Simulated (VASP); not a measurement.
Set up this calculation in VASP 6.6.1, as the native input.

| Quantity | Value |
| --- | --- |
| Task | single point |
| Functional | PBE |
| Potentials or basis | VASP PAW PBE potentials, release 64 (Ga_d, As) |
| Cutoff | 500 eV |
| k mesh | 12 × 12 × 12 |
| Occupations | gaussian, width 0.02 eV |
| Spin | no spin polarisation |
| Dipole correction | no |
| Further INCAR settings | ALGO = Normal; EDIFF = 1e-06; NBANDS = 16 |

The structure of GaAs lies in POSCAR:

```
GaAs
1.0
    0.0000000000      2.8729562187      2.8729562187
    2.8729562187      0.0000000000      2.8729562187
    2.8729562187      2.8729562187      0.0000000000
Ga As
1 1
Direct
    0.0000000000      0.0000000000      0.0000000000
    0.2500000000      0.2500000000      0.2500000000
```

The input as run:

INCAR

```
SYSTEM = GaAs
PREC     = Accurate       ! precision mode
ENCUT    = 500            ! plane-wave cutoff, eV
EDIFF    = 1E-6           ! SCF threshold, eV
ISMEAR   = 0              ! smearing method
SIGMA    = 0.02           ! smearing width, eV
LREAL    = .FALSE.        ! projectors in reciprocal space
LASPH    = .TRUE.         ! aspherical terms in the spheres
NELM     = 120            ! most SCF steps
ALGO     = Normal         ! electronic algorithm
ISIF     = 2              ! what is computed and relaxed
LWAVE    = .FALSE.        ! write WAVECAR
LCHARG   = .FALSE.        ! write CHGCAR
GGA      = PE             ! functional
NBANDS   = 16             ! bands
GGA_COMPAT= .FALSE.
```

KPOINTS

```
Automatic mesh
0
G
  12 12 12
  0 0 0
```

Potentials or basis: VASP PAW PBE potentials, release 64 (Ga_d, As).

Run with:

```sh
$ cat potpaw_PBE.64/Ga_d/POTCAR potpaw_PBE.64/As/POTCAR > POTCAR
$ mpirun -np 1 vasp_std > vasp.out
```

It gave:

```
Pressure               : 0.1 GPa
Band gap on the k mesh : 0.16 eV
```

Caveat: semilocal functionals underestimate gaps, and a narrow one can read as zero.

Run time: 74 s on 1 thread of Intel Xeon 8481C, on a shared host, peak memory 0.2 GiB.
